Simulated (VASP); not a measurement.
# Zn (P6_3/mmc) in VASP: relaxation of volume and atoms at fixed shape with PBEsol

Aim: the relaxation of volume and atoms at fixed shape of Zn with PBEsol.

All numbers are computed with VASP 6.6.1; they aren't measurements. Logs are shortened: lines on timing, memory, paths and dates and some standing lists are left out, and cuts for length are marked.

### 1 The cell of the first run

The structure is hexagonal, space group P6_3/mmc (No. 194). Conventional cell: a = 2.670 Å, b = 2.670 Å, c = 4.966 Å, α = 90.00°, β = 90.00°, γ = 120.00°. Zn (site symmetry -6m2) has 12 Zn at 2.67 to 2.92 Å within 3.5 Å.

### 2 Relaxation of volume and atoms at fixed shape, PBEsol

The input, INCAR:

```
  ALGO = Normal
  EDIFF = 1E-7
  EDIFFG = -0.01
  ENCUT = 500
  GGA = PS
  GGA_COMPAT = False
  IBRION = 2
  ISIF = 8
  ISMEAR = 1
  LASPH = True
  LCHARG = False
  LREAL = False
  LWAVE = False
  NELM = 120
  NELMIN = 4
  NSW = 80
  PREC = Accurate
  SIGMA = 0.1
```

The input, KPOINTS:

```
k-points
0
Gamma
  9 9 4
```

The input, POSCAR:

```
Zn
1.0
    2.6700000000      0.0000000000      0.0000000000
   -1.3350000000      2.3122880000      0.0000000000
    0.0000000000      0.0000000000      4.9660000000
Zn
2
Direct
    0.3333333333      0.6666666667      0.2500000000
    0.6666666667      0.3333333333      0.7500000000
```

Potentials or basis: VASP PAW PBE potentials, release 64 (Zn).

On the command line:

```sh
$ cat potpaw_PBE.64/Zn/POTCAR > POTCAR
$ mpirun -np 1 vasp_std > vasp.out
```

OUTCAR:

```text
EDIFF = 1E-7
   EDIFFG = -0.01
   ENCUT = 500
   GGA = PS
   IBRION = 2
   ISIF = 8
   ISMEAR = 1
   LASPH = True
   LREAL = False
   NELM = 120
   NELMIN = 4
   NSW = 80
   PREC = Accurate

 ion  position               nearest neighbor table
   1  0.333  0.667  0.250-   2 2.92   2 2.92   2 2.92   2 2.92   2 2.92   2 2.92
   2  0.667  0.333  0.750-   1 2.92   1 2.92   1 2.92   1 2.92   1 2.92   1 2.92

  LATTYP: Found a hexagonal cell.
 ALAT       =     2.6700000000
 C/A-ratio  =     1.8599250936

  Lattice vectors:

 A1 = (   2.6700000000,   0.0000000000,   0.0000000000)
 A2 = (  -1.3350000000,   2.3122880000,   0.0000000000)
 A3 = (   0.0000000000,   0.0000000000,   4.9660000000)

Analysis of symmetry for initial positions (statically):
=====================================================================
 Subroutine PRICEL returns:
 Original cell was already a primitive cell.

 Routine SETGRP: Setting up the symmetry group for a
 hexagonal supercell.

 Subroutine GETGRP returns: Found 24 space group operations
 (whereof 12 operations were pure point group operations)
 out of a pool of 24 trial point group operations.

The static configuration has the point symmetry D_3d.
 The point group associated with its full space group is D_6h.

Analysis of symmetry for dynamics (positions and initial velocities):
=====================================================================
 Subroutine PRICEL returns:
 Original cell was already a primitive cell.

 Routine SETGRP: Setting up the symmetry group for a
 hexagonal supercell.

 Subroutine GETGRP returns: Found 24 space group operations
 (whereof 12 operations were pure point group operations)
 out of a pool of 24 trial point group operations.

The dynamic configuration has the point symmetry D_3d.
 The point group associated with its full space group is D_6h.

 Subroutine INISYM returns: Found 24 space group operations
 (whereof 12 operations are pure point group operations),
 and found     1 'primitive' translations

----------------------------------------------------------------------------------------

                                     Primitive cell

  volume of cell :      30.6591

  direct lattice vectors                    reciprocal lattice vectors
     2.670000000  0.000000000  0.000000000     0.374531835  0.216236040  0.000000000
    -1.335000000  2.312288000  0.000000000     0.000000000  0.432472080  0.000000000
     0.000000000  0.000000000  4.966000000     0.000000000  0.000000000  0.201369311

  length of vectors
     2.670000000  2.670000149  4.966000000     0.432472104  0.432472080  0.201369311

  position of ions in fractional coordinates (direct lattice)
     0.333333333  0.666666667  0.250000000
     0.666666667  0.333333333  0.750000000

  ion indices of the primitive-cell ions
   primitive index   ion index
                 1           1
                 2           2

----------------------------------------------------------------------------------------

 KPOINTS: k-points

Automatic generation of k-mesh.
 Grid dimensions read from file:
 generate k-points for:    9    9    4

 Generating k-lattice:

  Cartesian coordinates                     Fractional coordinates (reciprocal lattice)
     0.041614648  0.024026227  0.000000000     0.111111111  0.000000000  0.000000000
     0.000000000  0.048052453  0.000000000     0.000000000  0.111111111  0.000000000
     0.000000000  0.000000000  0.050342328     0.000000000  0.000000000  0.250000000

  Length of vectors
     0.048052456  0.048052453  0.050342328

  Shift w.r.t. Gamma in fractional coordinates (k-lattice)
     0.000000000  0.000000000  0.000000000

 Subroutine IBZKPT returns following result:
 ===========================================

 Found     36 irreducible k-points:

 Following reciprocal coordinates:
            Coordinates               Weight
  0.000000  0.000000  0.000000      1.000000
  0.111111  0.000000  0.000000      6.000000
  0.222222 -0.000000  0.000000      6.000000
  0.333333  0.000000  0.000000      6.000000
  0.444444 -0.000000  0.000000      6.000000
  0.111111  0.111111  0.000000      6.000000
[... 16 lines left out ...]
  0.333333  0.222222  0.250000     24.000000
  0.333333  0.333333  0.250000      4.000000
 [... further k-points ...]
   k-points           NKPTS =     36   k-points in BZ     NKDIM =     36   number of bands    NBANDS=     16
   number of dos      NEDOS =    301   number of ions     NIONS =      2
   total plane-waves  NPLWV =  14400
   dimension x,y,z NGX =    20 NGY =   20 NGZ =   36
   dimension x,y,z NGXF=    40 NGYF=   40 NGZF=   72
   ions per type =               2
   NGX,Y,Z   is equivalent  to a cutoff of  12.45, 12.45, 12.05 a.u.
   NGXF,Y,Z  is equivalent  to a cutoff of  24.91, 24.91, 24.10 a.u.
 SYSTEM =  unknown system
   PREC   = accura    normal or accurate (medium, high low for compatibility)
   ISTART =      0    job   : 0-new  1-cont  2-samecut
   ICHARG =      2    charge: 1-file 2-atom 10-const
   ISPIN  =      1    spin polarized calculation?
   LNONCOLLINEAR =      F non collinear calculations
   LSORBIT =      F    spin-orbit coupling
   LASPH  =      T    aspherical Exc in radial PAW
   ENCUT  =  500.0 eV  36.75 Ry    6.06 a.u.   4.87  4.87  9.05*2*pi/ulx,y,z
   NELM   =    120;   NELMIN=  4; NELMDL= -5     # of ELM steps
   EDIFF  = 0.1E-06   stopping-criterion for ELM
   LREAL  =      F    real-space projection
   EDIFFG = -.1E-01   stopping-criterion for IOM
   NSW    =     80    number of steps for IOM
   IBRION =      2    ionic relax: 0-MD 1-quasi-New 2-CG
   NFREE  =      1    steps in history (QN), initial steepest desc. (CG)
   ISIF   =      8    stress and relaxation
   ISYM   =      2    0-nonsym 1-usesym 2-fastsym
   POTIM  = 0.5000    time-step for ionic-motion
   TEBEG  =    0.0;   TEEND  =   0.0 temperature during run
   PSTRESS=    0.0 pullay stress
   NELECT =      24.0000    total number of electrons
   NUPDOWN=      -1.0000    fix difference up-down
   EMIN   =  10.00;   EMAX   =-10.00  energy-range for DOS
   EFERMI =   0.00;   METHOD = LEGACY
   ISMEAR =     1;   SIGMA  =   0.10  broadening in eV -4-tet -1-fermi 0-gaus
   EFERMI_NEDOS =   21; number of points for ismear=-14 and -15
   IALGO  =     38    algorithm
   IMIX   =      4    mixing-type and parameters
     AMIX     =   0.40;   BMIX     =  1.00
     AMIX_MAG =   1.60;   BMIX_MAG =  1.00
  volume/ion in A,a.u.               =      15.33       103.45
  Fermi-wavevector in a.u.,A,eV,Ry     =   1.508778  2.851177 30.972443  2.276410
  Thomas-Fermi vector in A             =   2.619187
   LORBIT       =      0    0 simple, 1 ext, 2 COOP (PROOUT), +10 PAW based schemes
   GGA     = PS    functional components
   LHFCALC =     F    Hartree Fock is set to
   AEXX    =    0.0000 exact exchange contribution
   IVDW    =     0    specifies the selected vdW correction
   LEPSILON=     F    determine dielectric tensor
   LRPA    =     F    only Hartree local field effects (RPA)
 conjugate gradient relaxation of ions
 non-spin polarized calculation
 Methfessel and Paxton  Order N= 1 SIGMA  =   0.10
  energy-cutoff  :      500.00
  volume of cell :       30.66
 maximum number of plane-waves:       792
 NGX is ok and might be reduce to    20

--------------------------------------- Ionic step        1  -------------------------------------------

 number of electron      23.9999970 magnetization

 Free energy of the ion-electron system (eV)
  ---------------------------------------------------
  ext. energy  EPLUGINS =         0.00000000
  ---------------------------------------------------
  free energy    TOTEN  =        -3.07849340 eV

  energy without entropy =       -3.07794838  energy(sigma->0) =       -3.07831172

------------------------ aborting loop because EDIFF is reached ----------------------------------------

  FORCE on cell =-STRESS in cart. coord.  units (eV):
  Direction    XX          YY          ZZ          XY          YZ          ZX
  --------------------------------------------------------------------------------------
  -------------------------------------------------------------------------------------
  Total       -1.1033143     -1.1033145     -0.9994458      0.0000000      0.0000000      0.0000000
  in kB      -57.6567212    -57.6567298    -52.2287862      0.0000000      0.0000000      0.0000000
  external PRESSURE =     -55.8474124 kB  Pullay stress =       0.0000000 kB

 VOLUME and BASIS-vectors are now :
 -----------------------------------------------------------------------------
  energy-cutoff  :      500.00
  volume of cell :       30.66
      direct lattice vectors                 reciprocal lattice vectors
     2.670000000  0.000000000  0.000000000     0.374531835  0.216236040  0.000000000
    -1.335000000  2.312288000  0.000000000     0.000000000  0.432472080  0.000000000
     0.000000000  0.000000000  4.966000000     0.000000000  0.000000000  0.201369311
[... 37 lines left out ...]
 POSITION                                       TOTAL-FORCE (eV/Angst)
 -----------------------------------------------------------------------------------
     -0.00000      1.50179      1.20950         0.000000      0.000000      0.000000
      1.30059      0.75089      3.62849        -0.000000      0.000000      0.000000
 -----------------------------------------------------------------------------------
    total drift:                               -0.000000      0.000000      0.000000

  FREE ENERGIE OF THE ION-ELECTRON SYSTEM (eV)
  ---------------------------------------------------
  free  energy   TOTEN  =        -3.1223321500 eV

  energy  without entropy=       -3.1216942897  energy(sigma->0) =       -3.12211953

--------------------------------------- Ionic step        3  -------------------------------------------

 number of electron      24.0000029 magnetization

 Free energy of the ion-electron system (eV)
  ---------------------------------------------------
  ext. energy  EPLUGINS =         0.00000000
  ---------------------------------------------------
  free energy    TOTEN  =        -3.12235305 eV

  energy without entropy =       -3.12172785  energy(sigma->0) =       -3.12214465

 E-fermi :   3.7273     XC(G=0): -12.0697

 val. band max:        3.7247593245   @ k =   0.3333   0.0000   0.0000
 cond. band min:       3.7557968392   @ k =   0.2222   0.2222   0.0000
 fundamental gap:      0.0310375147
 Fermi energy:         3.7273217095

 k-point     1 :       0.0000    0.0000    0.0000
  band No.  band energies     occupation
      1      -7.5396      2.00000
      2      -5.4912      2.00000
      3      -4.6704      2.00000
      4      -4.4086      2.00000
      5      -4.4086      2.00000
      6      -4.3513      2.00000
[... 8 lines left out ...]
     15      21.3584      0.00000
     16      21.8112      0.00000
[... 419 lines left out ...]
 k-point    24 :       0.3333    0.3333    0.2500
  band No.  band energies     occupation
      1      -4.7433      2.00000
      2      -4.6690      2.00000
      3      -4.6689      2.00000
      4      -4.5348      2.00000
      5      -4.4078      2.00000
      6      -4.4078      2.00000
[... 8 lines left out ...]
     15       7.2644      0.00000
     16       7.2645      0.00000

 [... further k-points ...]

------------------------ aborting loop because EDIFF is reached ----------------------------------------

  FORCE on cell =-STRESS in cart. coord.  units (eV):
  Direction    XX          YY          ZZ          XY          YZ          ZX
  --------------------------------------------------------------------------------------
  -------------------------------------------------------------------------------------
  Total        0.1212947      0.1212947     -0.2314981      0.0000000     -0.0000000      0.0000000
  in kB        6.8455400      6.8455410    -13.0651234      0.0000000     -0.0000000      0.0000000
  external PRESSURE =       0.2086525 kB  Pullay stress =       0.0000000 kB

 VOLUME and BASIS-vectors are now :
 -----------------------------------------------------------------------------
  energy-cutoff  :      500.00
  volume of cell :       28.39
      direct lattice vectors                 reciprocal lattice vectors
     2.602392568  0.000000000  0.000000000     0.384261780  0.221853626  0.000000000
    -1.301196284  2.253738242  0.000000000     0.000000000  0.443707251  0.000000000
     0.000000000  0.000000000  4.840255240     0.000000000  0.000000000  0.206600675

 POSITION                                       TOTAL-FORCE (eV/Angst)
 -----------------------------------------------------------------------------------
     -0.00000      1.50249      1.21006         0.000000     -0.000000      0.000000
      1.30120      0.75125      3.63019        -0.000000      0.000000      0.000000
 -----------------------------------------------------------------------------------
    total drift:                               -0.000000      0.000000      0.000000

  FREE ENERGIE OF THE ION-ELECTRON SYSTEM (eV)
  ---------------------------------------------------
  free  energy   TOTEN  =        -3.1223530514 eV

  energy  without entropy=       -3.1217278457  energy(sigma->0) =       -3.12214465

 reached required accuracy - stopping structural energy minimisation
```

Wall time 23 s (1 thread of Intel Xeon 8481C, shared host); peak memory 0.15 GiB.

Results:

- Free energy: -3.1224 eV
- Relaxed volume: 14.19 Å³/atom
- Relaxed cell: a = 2.602 Å, b = 2.602 Å, c = 4.840 Å, α = 90.00°, β = 90.00°, γ = 120.00°
- Space group after relaxing (to 0.1 Å): P6_3/mmc (No. 194)
- Energy gained by relaxing: 21.9 meV/atom
- Ionic steps: 3
- Pressure after relaxing: 0.0 GPa
- Band gap on the k mesh: zero (bands 12 and 13 overlap by 3.93 eV)

The path:
```
step  energy change (eV)  largest force (eV/Å)  pressure (GPa)  volume (Å³)
   1              0.0000                0.0000           -5.58        30.66
   2             -0.0438                0.0000            0.14        28.35
   3             -0.0439                0.0000            0.02        28.39
```

Final structure:
```yaml
crystal:
  lattice:
    - [2.60239, 0.00000, 0.00000]
    - [-1.30120, 2.25374, 0.00000]
    - [0.00000, 0.00000, 4.84026]
  atoms:
    - { symbol: Zn, position: [0.33333, 0.66667, 0.25000] }
    - { symbol: Zn, position: [0.66667, 0.33333, 0.75000] }
```

Levels at points of the mesh, in eV from the Fermi level:
```csv
k point,band 8,band 9,band 10,band 11,band 12,band 13,band 14,band 15,band 16
"(0.00, 0.00, 0.00)",-7.70,-7.70,-7.46,-7.46,-4.30,-3.29,13.89,17.63,18.08
"(0.00, 0.00, 0.50)",-8.13,-7.56,-7.56,-7.56,-7.56,4.48,4.48,19.46,19.46
```

Caveat: the PAW data sets were made with another functional, which shifts forces and pressure a little.

The gap in the log of VASP goes by the Fermi energy; the results here count the filled bands.